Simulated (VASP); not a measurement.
# TiO (P3m1) in VASP: a series of runs

The runs below take TiO through single point, with r2SCAN.

Everything below comes from runs of VASP 6.6.1. Logs are shortened: lines on timing, memory, paths and dates and some standing lists are left out, and cuts for length are marked.

## (1) The cell of the first run

It takes space group P3m1 (No. 156, trigonal). Conventional cell: a = 3.031 Å, b = 3.031 Å, c = 3.238 Å, α = 90.00°, β = 90.00°, γ = 120.00°. Ti (site symmetry 3m) has 6 O at 2.10 to 2.71 Å within 2.8 Å. Within 2.8 Å of O (site symmetry 3m) lie 6 Ti at 2.10 to 2.71 Å.

## (2) Single point, r2SCAN (atom 2 (O) moved by (+0.000, -0.450) A along y and z)

Contents of POSCAR:

```
TiO
1.0
    3.0309987015      0.0000000000      0.0000000000
   -1.5154993507      2.6249218743      0.0000000000
    0.0000000000      0.0000000000      3.2377000000
Ti O
1 1
Direct
    0.6666666667      0.3333333333      0.0000000000
    0.0000000000      0.0000000000      0.3610124471
```

Contents of INCAR.step1:

```
PREC = Accurate ; ENCUT = 660
ISMEAR = 0 ; SIGMA = 0.03
LREAL = False ; LASPH = True
NELM = 120 ; NBANDS = 16
GGA = PE ; ALGO = Normal
EDIFF = 1E-5 ; LWAVE = True
LCHARG = False ; GGA_COMPAT = False
```

Contents of INCAR.step2:

```
PREC = Accurate ; ENCUT = 660
EDIFF = 1E-6 ; ISMEAR = 0
SIGMA = 0.03 ; LREAL = False
LASPH = True ; NELM = 120
ALGO = Normal ; ISIF = 2
LWAVE = False ; LCHARG = False
METAGGA = R2SCAN ; LMIXTAU = True
NBANDS = 16 ; ISTART = 1
GGA_COMPAT = False
```

Contents of KPOINTS:

```
Automatic mesh
0
Gamma
  12 12 10
```

Potentials or basis: VASP PAW PBE potentials, release 64 (Ti_sv, O).

Launch:

```bash
> cat potpaw_PBE.64/Ti_sv/POTCAR potpaw_PBE.64/O/POTCAR > POTCAR
> cp INCAR.step1 INCAR
> mpirun -np 1 vasp_std > vasp.out
> cp INCAR.step2 INCAR
> mpirun -np 1 vasp_std > vasp.out
```

OUTCAR:

```text
PREC = Accurate
   ENCUT = 660
   EDIFF = 1E-6
   ISMEAR = 0
   LREAL = False
   LASPH = True
   NELM = 120
   ISIF = 2
   METAGGA = R2SCAN
   ISTART = 1

 ion  position               nearest neighbor table
   1  0.667  0.333  0.000-   2 2.10   2 2.10   2 2.10
   2  0.000  0.000  0.361-   1 2.10   1 2.10   1 2.10

  LATTYP: Found a hexagonal cell.
 ALAT       =     3.0309987015
 C/A-ratio  =     1.0681957727

  Lattice vectors:

 A1 = (   3.0309987015,   0.0000000000,   0.0000000000)
 A2 = (  -1.5154993507,   2.6249218743,   0.0000000000)
 A3 = (   0.0000000000,   0.0000000000,   3.2377000000)

Analysis of symmetry for initial positions (statically):
=====================================================================
 Subroutine PRICEL returns:
 Original cell was already a primitive cell.

 Routine SETGRP: Setting up the symmetry group for a
 hexagonal supercell.

 Subroutine GETGRP returns: Found  6 space group operations
 (whereof  6 operations were pure point group operations)
 out of a pool of 24 trial point group operations.

The static configuration has the point symmetry C_3v.

Analysis of symmetry for dynamics (positions and initial velocities):
=====================================================================
 Subroutine PRICEL returns:
 Original cell was already a primitive cell.

 Routine SETGRP: Setting up the symmetry group for a
 hexagonal supercell.

 Subroutine GETGRP returns: Found  6 space group operations
 (whereof  6 operations were pure point group operations)
 out of a pool of 24 trial point group operations.

The dynamic configuration has the point symmetry C_3v.

 Subroutine INISYM returns: Found  6 space group operations
 (whereof  6 operations are pure point group operations),
 and found     1 'primitive' translations

----------------------------------------------------------------------------------------

                                     Primitive cell

  volume of cell :      25.7596

  direct lattice vectors                    reciprocal lattice vectors
     3.030998702  0.000000000  0.000000000     0.329924259  0.190481860  0.000000000
    -1.515499351  2.624921874  0.000000000     0.000000000  0.380963719  0.000000000
     0.000000000  0.000000000  3.237700000     0.000000000  0.000000000  0.308861229

  length of vectors
     3.030998702  3.030998701  3.237700000     0.380963719  0.380963719  0.308861229

  position of ions in fractional coordinates (direct lattice)
     0.666666667  0.333333333  0.000000000
     0.000000000  0.000000000  0.361012447

  ion indices of the primitive-cell ions
   primitive index   ion index
                 1           1
                 2           2

----------------------------------------------------------------------------------------

 KPOINTS: Automatic mesh

Automatic generation of k-mesh.
 Grid dimensions read from file:
 generate k-points for:   12   12   10

 Generating k-lattice:

  Cartesian coordinates                     Fractional coordinates (reciprocal lattice)
     0.027493688  0.015873488  0.000000000     0.083333333  0.000000000  0.000000000
     0.000000000  0.031746977  0.000000000     0.000000000  0.083333333  0.000000000
     0.000000000  0.000000000  0.030886123     0.000000000  0.000000000  0.100000000

  Length of vectors
     0.031746977  0.031746977  0.030886123

  Shift w.r.t. Gamma in fractional coordinates (k-lattice)
     0.000000000  0.000000000  0.000000000

 Subroutine IBZKPT returns following result:
 ===========================================

 Found    162 irreducible k-points:

 Following reciprocal coordinates:
            Coordinates               Weight
  0.000000  0.000000  0.000000      1.000000
  0.083333  0.000000  0.000000      6.000000
  0.166667  0.000000  0.000000      6.000000
  0.250000  0.000000  0.000000      6.000000
  0.333333  0.000000  0.000000      6.000000
  0.416667  0.000000  0.000000      6.000000
[... 16 lines left out ...]
  0.166667  0.000000  0.100000      6.000000
  0.000000  0.166667  0.100000      6.000000
 [... further k-points ...]
   k-points           NKPTS =    162   k-points in BZ     NKDIM =    162   number of bands    NBANDS=     16
   number of dos      NEDOS =    301   number of ions     NIONS =      2
   total plane-waves  NPLWV =  21952
   dimension x,y,z NGX =    28 NGY =   28 NGZ =   28
   dimension x,y,z NGXF=    56 NGYF=   56 NGZF=   56
   ions per type =               1   1
   NGX,Y,Z   is equivalent  to a cutoff of  15.36, 15.36, 14.38 a.u.
   NGXF,Y,Z  is equivalent  to a cutoff of  30.72, 30.72, 28.75 a.u.
 SYSTEM =  unknown system
   PREC   = accura    normal or accurate (medium, high low for compatibility)
   ISTART =      1    job   : 0-new  1-cont  2-samecut
   ICHARG =      0    charge: 1-file 2-atom 10-const
   ISPIN  =      1    spin polarized calculation?
   LNONCOLLINEAR =      F non collinear calculations
   LSORBIT =      F    spin-orbit coupling
   LASPH  =      T    aspherical Exc in radial PAW
   ENCUT  =  660.0 eV  48.51 Ry    6.96 a.u.   6.35  6.35  6.78*2*pi/ulx,y,z
   NELM   =    120;   NELMIN=  2; NELMDL=  0     # of ELM steps
   EDIFF  = 0.1E-05   stopping-criterion for ELM
   LREAL  =      F    real-space projection
   EDIFFG = 0.1E-04   stopping-criterion for IOM
   NSW    =      0    number of steps for IOM
   IBRION =     -1    ionic relax: 0-MD 1-quasi-New 2-CG
   NFREE  =      0    steps in history (QN), initial steepest desc. (CG)
   ISIF   =      2    stress and relaxation
   ISYM   =      2    0-nonsym 1-usesym 2-fastsym
   POTIM  = 0.5000    time-step for ionic-motion
   TEBEG  =    0.0;   TEEND  =   0.0 temperature during run
   PSTRESS=    0.0 pullay stress
   NELECT =      18.0000    total number of electrons
   NUPDOWN=      -1.0000    fix difference up-down
   EMIN   =  10.00;   EMAX   =-10.00  energy-range for DOS
   EFERMI =   0.00;   METHOD = LEGACY
   ISMEAR =     0;   SIGMA  =   0.03  broadening in eV -4-tet -1-fermi 0-gaus
   EFERMI_NEDOS =   21; number of points for ismear=-14 and -15
   IALGO  =     38    algorithm
   IMIX   =      4    mixing-type and parameters
     AMIX     =   0.40;   BMIX     =  1.00
     AMIX_MAG =   1.60;   BMIX_MAG =  1.00
  volume/ion in A,a.u.               =      12.88        86.92
  Fermi-wavevector in a.u.,A,eV,Ry     =   1.452734  2.745269 28.714224  2.110436
  Thomas-Fermi vector in A             =   2.570082
   LORBIT       =      0    0 simple, 1 ext, 2 COOP (PROOUT), +10 PAW based schemes
   METAGGA = R2SCAN    functional components
   LHFCALC =     F    Hartree Fock is set to
   AEXX    =    0.0000 exact exchange contribution
   IVDW    =     0    specifies the selected vdW correction
   LEPSILON=     F    determine dielectric tensor
   LRPA    =     F    only Hartree local field effects (RPA)
 non-spin polarized calculation
 Gauss-broadening in eV      SIGMA  =   0.03
  energy-cutoff  :      660.00
  volume of cell :       25.76
 maximum number of plane-waves:      1004
 NGX is ok and might be reduce to    28
   NGX = 13   NGY = 13   NGZ = 13

 number of electron      18.0000000 magnetization

 Free energy of the ion-electron system (eV)
  ---------------------------------------------------
  ext. energy  EPLUGINS =         0.00000000
  ---------------------------------------------------
  free energy    TOTEN  =       -23.12557808 eV

  energy without entropy =      -23.12529074  energy(sigma->0) =      -23.12543441

 E-fermi :   7.9242     XC(G=0): -11.8802

 val. band max:        7.9114105593   @ k =   0.0000   0.0833   0.4000
 cond. band min:       7.9518027262   @ k =   0.2500   0.1667   0.1000
 fundamental gap:      0.0403921669
 Fermi energy:         7.9242282252

 k-point     1 :       0.0000    0.0000    0.0000
  band No.  band energies     occupation
      1     -52.5021      2.00000
      2     -27.7931      2.00000
      3     -27.4599      2.00000
      4     -27.4599      2.00000
      5     -13.5353      2.00000
      6       1.9311      2.00000
[... 8 lines left out ...]
     15      18.7947      0.00000
     16      24.3160      0.00000

 k-point     2 :       0.0833    0.0000    0.0000
  band No.  band energies     occupation
      1     -52.4985      2.00000
      2     -27.7891      2.00000
      3     -27.4883      2.00000
      4     -27.4659      2.00000
      5     -13.4937      2.00000
      6       1.8740      2.00000
[... 8 lines left out ...]
     15      19.0379      0.00000
     16      23.4141      0.00000

 k-point     3 :       0.1667    0.0000    0.0000
  band No.  band energies     occupation
      1     -52.4886      2.00000
      2     -27.7783      2.00000
      3     -27.5650      2.00000
      4     -27.4822      2.00000
      5     -13.3806      2.00000
      6       1.5662      2.00000
[... 8 lines left out ...]
     15      19.6137      0.00000
     16      21.9915      0.00000

 k-point     4 :       0.2500    0.0000    0.0000
  band No.  band energies     occupation
      1     -52.4750      2.00000
      2     -27.7658      2.00000
      3     -27.6659      2.00000
      4     -27.5044      2.00000
      5     -13.2270      2.00000
      6       1.1154      2.00000
[... 8 lines left out ...]
     15      19.5710      0.00000
     16      21.3193      0.00000
[... 324 lines left out ...]
 k-point    22 :       0.0000    0.0833    0.1000
  band No.  band energies     occupation
      1     -52.4974      2.00000
      2     -27.8039      2.00000
      3     -27.4872      2.00000
      4     -27.4648      2.00000
      5     -13.4580      2.00000
      6       1.6626      2.00000
[... 8 lines left out ...]
     15      18.8041      0.00000
     16      23.4034      0.00000

 k-point    23 :       0.1667    0.0000    0.1000
  band No.  band energies     occupation
      1     -52.4875      2.00000
      2     -27.7925      2.00000
      3     -27.5634      2.00000
      4     -27.4812      2.00000
      5     -13.3506      2.00000
      6       1.4478      2.00000
[... 8 lines left out ...]
     15      19.2961      0.00000
     16      21.8043      0.00000

 k-point    24 :       0.0000    0.1667    0.1000
  band No.  band energies     occupation
      1     -52.4875      2.00000
      2     -27.7924      2.00000
      3     -27.5635      2.00000
      4     -27.4811      2.00000
      5     -13.3514      2.00000
      6       1.5423      2.00000
[... 8 lines left out ...]
     15      19.4643      0.00000
     16      21.9227      0.00000

 [... further k-points ...]

------------------------ aborting loop because EDIFF is reached ----------------------------------------

  FORCE on cell =-STRESS in cart. coord.  units (eV):
  Direction    XX          YY          ZZ          XY          YZ          ZX
  --------------------------------------------------------------------------------------
  -------------------------------------------------------------------------------------
  Total       -3.6374653     -3.6374653     -4.6680431     -0.0000000      0.0000000     -0.0000000
  in kB     -226.2406822   -226.2406822   -290.3398891     -0.0000000      0.0000000     -0.0000000
  external PRESSURE =    -247.6070845 kB  Pullay stress =       0.0000000 kB

 VOLUME and BASIS-vectors are now :
 -----------------------------------------------------------------------------
  energy-cutoff  :      660.00
  volume of cell :       25.76
      direct lattice vectors                 reciprocal lattice vectors
     3.030998702  0.000000000  0.000000000     0.329924259  0.190481860  0.000000000
    -1.515499351  2.624921874  0.000000000     0.000000000  0.380963719  0.000000000
     0.000000000  0.000000000  3.237700000     0.000000000  0.000000000  0.308861229

 POSITION                                       TOTAL-FORCE (eV/Angst)
 -----------------------------------------------------------------------------------
      1.51550      0.87497      0.00000         0.000000     -0.000000     -1.241986
      0.00000      0.00000      1.16885        -0.000000      0.000000      1.241986
 -----------------------------------------------------------------------------------
    total drift:                               -0.000000      0.000000      0.001250

  FREE ENERGIE OF THE ION-ELECTRON SYSTEM (eV)
  ---------------------------------------------------
  free  energy   TOTEN  =       -23.1255780797 eV

  energy  without entropy=      -23.1252907405  energy(sigma->0) =      -23.12543441
```

It took 11 min on 1 thread of Intel Xeon 8259CL, shared host; peak memory 0.24 GiB.

What came out:

```
Free energy            : -23.1256 eV
Pressure               : -24.8 GPa
Largest force          : 1.242 eV/Å
Band gap on the k mesh : zero (bands 9 and 10 overlap by 0.48 eV)
```

Forces on the atoms (eV/Å):
```
Ti   0.000  0.000 -1.242
O    0.000  0.000  1.242
```

Caveat: the cell differs from its parent crystal (atom 2 (O) moved by (+0.000, -0.450) A along y and z); the stress differs along the axes, from -29 to -23 GPa; the PAW data sets were made with another functional, which shifts forces and pressure a little; semilocal functionals often make such compounds metallic where correlation or magnetic order opens a gap, which also shifts bond lengths.

## (3) Single point, r2SCAN (atom 2 (O) moved by (+0.000, -0.225) A along y and z)

POSCAR: that of step 2 with these lines changed.

```diff
@@ -9,2 +9,2 @@
     0.6666666667      0.3333333333      0.0000000000
-    0.0000000000      0.0000000000      0.3610124471
+    0.0000000000      0.0000000000      0.4305062236
```

Contents of INCAR.step1:

```
ALGO = Normal
EDIFF = 1E-5
ENCUT = 660
GGA = PE
GGA_COMPAT = F
ISMEAR = 0
LASPH = T
LCHARG = F
LREAL = F
LWAVE = T
NBANDS = 16
NELM = 120
PREC = Accurate
SIGMA = 0.03
```

Contents of INCAR.step2:

```
ALGO = Normal
EDIFF = 1E-6
ENCUT = 660
GGA_COMPAT = F
ISIF = 2
ISMEAR = 0
ISTART = 1
LASPH = T
LCHARG = F
LMIXTAU = T
LREAL = F
LWAVE = F
METAGGA = R2SCAN
NBANDS = 16
NELM = 120
PREC = Accurate
SIGMA = 0.03
```

Contents of KPOINTS:

```
k-points
0
Gamma
  12 12 10
```

Potentials or basis: VASP PAW PBE potentials, release 64 (Ti_sv, O).

Launch:

```bash
> cat potpaw_PBE.64/Ti_sv/POTCAR potpaw_PBE.64/O/POTCAR > POTCAR
> cp INCAR.step1 INCAR
> mpirun -np 1 vasp_std > vasp.out
> cp INCAR.step2 INCAR
> mpirun -np 1 vasp_std > vasp.out
```

Wall time 9.4 min (1 thread of Intel Xeon 8259CL, shared host); peak memory 0.24 GiB.

The run converged. Its results:

```
Free energy            : -23.2826 eV
Pressure               : -35.8 GPa
Largest force          : 0.236 eV/Å
Band gap on the k mesh : 0.09 eV (least direct gap 0.14 eV)
```

Forces in eV/Å, atoms in the order of the input:
```
Ti   0.000  0.000 -0.236
O    0.000  0.000  0.236
```

Stress tensor (GPa, compression positive):
```
-30.62   0.00   0.00
  0.00 -30.62   0.00
  0.00   0.00 -46.02
```

Levels at points of the mesh, in eV from the valence-band top:
```csv
k point,band 6,band 7,band 8,band 9,band 10,band 11,band 12,band 13
"(0.00, 0.00, 0.00)",-5.20,-4.47,-4.47,-2.23,0.71,0.96,0.96,1.74
"(0.50, 0.00, 0.00)",-7.22,-5.42,-4.49,-1.69,1.33,1.41,1.58,2.15
"(0.00, 0.00, 0.50)",-7.81,-4.27,-4.27,0.00,0.14,0.14,1.76,1.76
"(0.50, 0.00, 0.50)",-6.59,-6.39,-5.09,-0.99,1.01,1.77,2.08,2.58
```

Caveat: the cell differs from its parent crystal (atom 2 (O) moved by (+0.000, -0.225) A along y and z); the stress differs along the axes, from -46 to -31 GPa; semilocal functionals underestimate gaps, and a narrow one can read as zero; the PAW data sets were made with another functional, which shifts forces and pressure a little.

The gap in the log of VASP goes by the Fermi energy; the results here count the filled bands.